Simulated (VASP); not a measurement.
# WSe2: single point with r2SCAN

The system is WSe2, a slab with vacuum.

```
Se W
1.0
     3.31378    0.00000    0.00000
    -1.65689    2.86982    0.00000
     0.00000    0.00000   25.30475
Se W
2 1
Cartesian
  1.6569 0.9566 14.5864
  1.6569 0.9566 17.9384
  -1.6569 2.8698 16.2813
```

```json
{"Program": "VASP 6.6.1", "Task": "single point", "Functional": "r2SCAN", "Potentials or basis": "VASP PAW PBE potentials, release 64 (Se, W_sv)", "Cutoff": "440 eV", "k mesh": "12 × 12 × 1", "Occupations": "gaussian, width 0.04 eV", "Spin": "no spin polarisation"}
```

```json
{"Largest force": "0.544 eV/Å", "Band gap on the k mesh": "1.68 eV"}
```

Forces in eV/Å, atoms in the order of the input:
```
Se   0.000  0.000  0.490
Se   0.000  0.000  0.054
W    0.000  0.000 -0.544
```

Levels at points of the mesh, in eV from the valence-band top:
```
           k point  band 11  band 12  band 13  band 14  band 15  band 16
(0.00, 0.00, 0.00)    -1.33    -1.33    -0.31     3.05     3.05     3.24
(0.50, 0.00, 0.00)    -2.27    -1.06    -1.03     2.51     2.89     4.01
```

Run time: 3.9 min on 1 thread of Intel(R) Xeon(R) Processor (Emerald Rapids) (shared host), peak memory 0.38 GiB.

Caveat: the PAW data sets were made with another functional, which shifts forces and pressure a little; spin-orbit coupling is left out, which moves the levels of the heavy elements.
